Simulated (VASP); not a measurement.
# Al16O24F (a cell with a defect) in VASP: notebook, part 2 of 2

VASP 6.6.1. The steps go on from the part before.

## 3. Single point, PBE

File INCAR:

```
  PREC = Accurate
  ENCUT = 520
  EDIFF = 1E-6
  ISMEAR = -1
  SIGMA = 0.01
  LREAL = Auto
  LASPH = True
  NELM = 120
  ALGO = Normal
  ISIF = 2
  LWAVE = False
  LCHARG = False
  GGA = PE
  NELECT = 198.0
  NBANDS = 126
  GGA_COMPAT = False
```

File KPOINTS:

```
Automatic mesh
0
Gamma
  1 1 1
  0.25 0.25 0.25
```

File POSCAR:

```
Al16O24F
1.0
    2.4039417600      1.3879164200      4.3742070900
   -4.8078835200      2.7758328500      8.7484141900
    0.0000000000     -5.5516656900      8.7484141900
Al O F
16 24 1
Direct
    0.6424162940      0.3180695815      0.3363943932
    0.8540525639      0.4181468350      0.4380854985
    0.1490232752      0.0669036182      0.0816021818
    0.3373780092      0.1715160425      0.1887302980
    0.6365812596      0.3118335726      0.8369640279
    0.8278822519      0.4023350653      0.9564487765
    0.1355522906      0.0692345793      0.5876871062
    0.3447685522      0.1705127151      0.6865028735
    0.6784136072      0.8235967853      0.3155319455
    0.8220560874      0.9354553131      0.4306335435
    0.1356479362      0.5682043904      0.0907765525
    0.3556859508      0.6689412379      0.1838625332
    0.6323717351      0.8290024173      0.8387021840
    0.8551348739      0.9200038760      0.9375761192
    0.1575433106      0.5481081091      0.5800680856
    0.3879698502      0.6681855991      0.6956626613
    0.4348009480      0.0245838682      0.3866858751
    0.9304380907      0.1257250523      0.2844476307
    0.0493816484      0.3690248184      0.2347042041
    0.7406709496      0.2120864773      0.0406530977
    0.2447954113      0.2720232602      0.4860379259
    0.5433072088      0.4628909237      0.1423079192
    0.4412692230      0.0253614219      0.8823305027
    0.9418228105      0.1177180353      0.7894341101
    0.0414388453      0.3686927768      0.7394318061
    0.7431459506      0.2154512152      0.5398459669
    0.2376164595      0.2723349887      0.9839026961
    0.5555743396      0.4577666698      0.6401694897
    0.4461512848      0.5217289600      0.3830301587
    0.9449099581      0.6176387771      0.2891068992
    0.0497320462      0.8743473933      0.2193510360
    0.7436448715      0.7191159088      0.0411099308
    0.2700156294      0.8124083101      0.4082334069
    0.5513810812      0.9722637881      0.1292134509
    0.4336688549      0.5179346430      0.8931853157
    1.1372162465      0.7270231335      0.5866950864
    0.0559519480      0.8655607455      0.7396032123
    0.7555429602      0.7153288287      0.5307316177
    0.2505889114      0.7710889071      0.9825523084
    0.5496120658      0.9654087967      0.6370521237
    0.8837010554      0.6036614051     -0.1599970385
```

Potentials or basis: VASP PAW PBE potentials, release 64 (Al, O, F).

The run is started by

```
> cat potpaw_PBE.64/Al/POTCAR potpaw_PBE.64/O/POTCAR potpaw_PBE.64/F/POTCAR > POTCAR
> mpirun -np 1 vasp_std > vasp.out
```

OUTCAR:

```text
PREC = Accurate
   ENCUT = 520
   EDIFF = 1E-6
   ISMEAR = -1
   LREAL = Auto
   LASPH = True
   NELM = 120
   ISIF = 2
   GGA = PE
   NELECT = 198.0

 ion  position               nearest neighbor table
   1  0.642  0.318  0.336-  18 1.85  22 1.85  21 1.87  29 1.97  26 1.98  19 1.98   2 2.69   4 2.79
                             8 2.81  12 2.81   6 3.15  10 3.16   2 3.22  15 3.34
[... 424 lines left out ...]
  Total        5.2571229     11.1649369      3.6958031     -1.2567003      0.6717944      0.4083185
  in kB       24.0469982     51.0703712     16.9052491     -5.7483665      3.0729050      1.8677201
  external PRESSURE =      30.6742062 kB  Pullay stress =       0.0000000 kB

 VOLUME and BASIS-vectors are now :
 -----------------------------------------------------------------------------
  energy-cutoff  :      520.00
  volume of cell :      350.27
      direct lattice vectors                 reciprocal lattice vectors
     2.403941760  1.387916420  4.374207090     0.207991728  0.120084080  0.076204287
    -4.807883520  2.775832850  8.748414190    -0.103995864  0.060042040  0.038102144
     0.000000000 -5.551665690  8.748414190    -0.000000000 -0.120084080  0.038102144

 POSITION                                       TOTAL-FORCE (eV/Angst)
 -----------------------------------------------------------------------------------
      0.01509     -0.09302      8.53558         0.000160      0.001051     -0.006933
      0.04269     -0.08604     11.22648        -0.002351      0.005582      0.007148
      0.03658     -0.06048      1.95105         0.007392     -0.004724     -0.007656
     -0.01359     -0.10342      4.62735         0.007442      0.000498      0.003921
      0.03104     -2.89743     12.83470         0.003431     -0.007409     -0.008189
      0.05580     -3.04404     15.50853         0.014987     -0.015215     -0.002487
[... 33 lines left out ...]
     -3.32034     -0.09407     16.42311         0.005716      0.001129     -0.003203
     -0.77797     -1.76125     16.49527        -0.004047      0.019009      0.005962
 -----------------------------------------------------------------------------------
    total drift:                               -0.015682     -0.007908      0.010387

  FREE ENERGIE OF THE ION-ELECTRON SYSTEM (eV)
  ---------------------------------------------------
  free  energy   TOTEN  =      -306.0533798575 eV

  energy  without entropy=     -306.0533798575  energy(sigma->0) =     -306.05337986
```

OSZICAR:

```text
N       E                     dE             d eps       ncg     rms          rms(c)
DAV:   1     0.108502569184E+04    0.10850E+04   -0.10651E+05   252   0.151E+03
DAV:   2    -0.268188966796E+03   -0.13532E+04   -0.13259E+04   306   0.328E+02
DAV:   3    -0.336765310343E+03   -0.68576E+02   -0.68293E+02   304   0.789E+01
DAV:   4    -0.337473800648E+03   -0.70849E+00   -0.70671E+00   296   0.883E+00
DAV:   5    -0.337484574067E+03   -0.10773E-01   -0.10767E-01   296   0.105E+00    0.351E+01
DAV:   6    -0.306021766170E+03    0.31463E+02   -0.13069E+02   280   0.323E+01    0.123E+01
DAV:   7    -0.306048892434E+03   -0.27126E-01   -0.40340E+00   296   0.611E+00    0.689E+00
DAV:   8    -0.306038248894E+03    0.10644E-01   -0.61845E-01   304   0.323E+00    0.200E+00
DAV:   9    -0.306045179217E+03   -0.69303E-02   -0.91210E-02   304   0.150E+00    0.689E-01
DAV:  10    -0.306054636032E+03   -0.94568E-02   -0.75853E-02   296   0.106E+00    0.446E-01
DAV:  11    -0.306053066032E+03    0.15700E-02   -0.84254E-03   320   0.433E-01    0.194E-01
DAV:  12    -0.306053414731E+03   -0.34870E-03   -0.50193E-03   296   0.254E-01    0.833E-02
DAV:  13    -0.306053373856E+03    0.40875E-04   -0.37108E-04   344   0.975E-02    0.297E-02
DAV:  14    -0.306053383020E+03   -0.91635E-05   -0.25285E-04   296   0.590E-02    0.188E-02
DAV:  15    -0.306053378911E+03    0.41095E-05   -0.29758E-05   344   0.267E-02    0.568E-03
DAV:  16    -0.306053379858E+03   -0.94700E-06   -0.90594E-06   256   0.990E-03
   1 F= -.30605338E+03 E0= -.30605338E+03  d E =-.160435E-10
```

Wall time 3.1 min (1 thread of Intel Xeon 8481C, shared host); peak memory 0.54 GiB.

Results:

```yaml
Free_energy: -306.0534 eV
Largest_force: 0.270 eV/Å
```

Forces on the atoms (eV/Å):
```
Al   0.000  0.001 -0.007
Al  -0.002  0.006  0.007
Al   0.007 -0.005 -0.008
Al   0.007  0.000  0.004
Al   0.003 -0.007 -0.008
Al   0.015 -0.015 -0.002
Al   0.001  0.000 -0.011
Al  -0.001 -0.003  0.008
Al  -0.006 -0.004 -0.020
Al   0.012  0.003  0.009
Al   0.000  0.004 -0.012
Al  -0.001 -0.010  0.015
Al   0.002  0.013 -0.008
Al  -0.005  0.001  0.007
Al  -0.014  0.005  0.004
Al  -0.018 -0.009 -0.009
O   -0.009 -0.002 -0.002
O   -0.004  0.002  0.002
O    0.004  0.004  0.000
O    0.000 -0.006 -0.007
O   -0.001  0.004  0.001
O   -0.003  0.003  0.000
O   -0.008  0.000  0.005
O   -0.004 -0.002  0.002
O   -0.001 -0.007 -0.001
O   -0.004 -0.001  0.002
O   -0.003  0.010  0.003
O    0.000 -0.002  0.003
O    0.000 -0.004 -0.003
O   -0.002 -0.007  0.002
O    0.004  0.010  0.003
O    0.005 -0.004 -0.001
O   -0.020  0.256 -0.028
O    0.000  0.005  0.001
O    0.004  0.000  0.006
O    0.032 -0.265  0.039
O    0.002  0.002  0.003
O    0.002  0.003 -0.001
O    0.003  0.002 -0.004
O    0.006  0.001 -0.003
F   -0.004  0.019  0.006
```

Levels at points of the mesh, in eV from the Fermi level:
| k point | band 95 | band 96 | band 97 | band 98 | band 99 | band 100 | band 101 | band 102 | band 103 | band 104 |
| --- | --- | --- | --- | --- | --- | --- | --- | --- | --- | --- |
| (0.25, 0.25, 0.25) | -1.06 | -0.95 | -0.86 | -0.61 | -0.24 | 4.81 | 5.94 | 7.95 | 8.20 | 8.40 |

Caveat: the k points lie up to 1.22 Å⁻¹ apart, too coarse for converged energies, forces and pressures; the cell carries a net charge on a neutralising background, which shifts energy and pressure; the cell is charged against a uniform background, so pressure and absolute levels hang on convention.
